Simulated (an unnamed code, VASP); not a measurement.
# Two plane-wave programs on Sb2O

```
CELL_PARAMETERS angstrom
-3.39938 3.39938 2.77335
3.39938 -3.39938 2.77335
3.39938 3.39938 -2.77335
ATOMIC_POSITIONS crystal
Sb 0.65800 0.15800 0.81600
Sb 0.15800 0.34200 0.50000
Sb 0.34200 0.84200 0.18400
Sb 0.84200 0.65800 0.50000
O 0.25000 0.25000 0.00000
O 0.75000 0.75000 0.00000
```

Change from the starting cell: species swapped into the In2Ag type (I4/mcm, No. 140).

Alike in both runs: task single point; functional PBE; k mesh 4 × 4 × 4; occupations gaussian, width 0.1 eV; no spin polarisation.

```csv
,VASP,unnamed code
version,VASP 6.6.1,unnamed code
potentials or method,"VASP PAW PBE potentials, release 64 (Sb, O)","scalar-relativistic, plane waves, PAW"
plane-wave cutoff (eV),520,420
valence electrons in the cell,32,72
```

```csv
,VASP,unnamed code,unnamed code less VASP
gap on the k mesh at the Fermi level (eV),none,none,-
pressure (GPa),-7.5,-7.2,+0.29
"traceless stress, the component that is largest in VASP (GPa)",7.04,7.05,+0.014
rms of the force components (eV/Å),0.381,0.377,-0.0045
```

Atom by atom the forces differ by 0.004 eV/Å (rms over components). A gap of «none» marks a metal or a gap that the smearing closes. The functional is the same, so the differences come from potentials, cutoffs and numerics. VASP's potentials hold 32 valence electrons a cell and the unnamed code's 72, so a difference there can come from the potentials and not from the codes.

The k mesh is coarse, so the values compare programs but aren't converged. Spin-orbit coupling is off throughout.

Cost of the runs:

- unnamed code: 3.5 s of wall time on 1 thread of an Arm Neoverse V2, started by `dft run input.yaml --threads 1 --pin off --max-ram 2560MiB --backend cpu --events-out ev --progress --plain --runs-dir out`.

Each run was timed once on a shared host, so it is rough. A time includes anything else that the run computed. The unnamed code was a development build. These times show the scale of the cost.
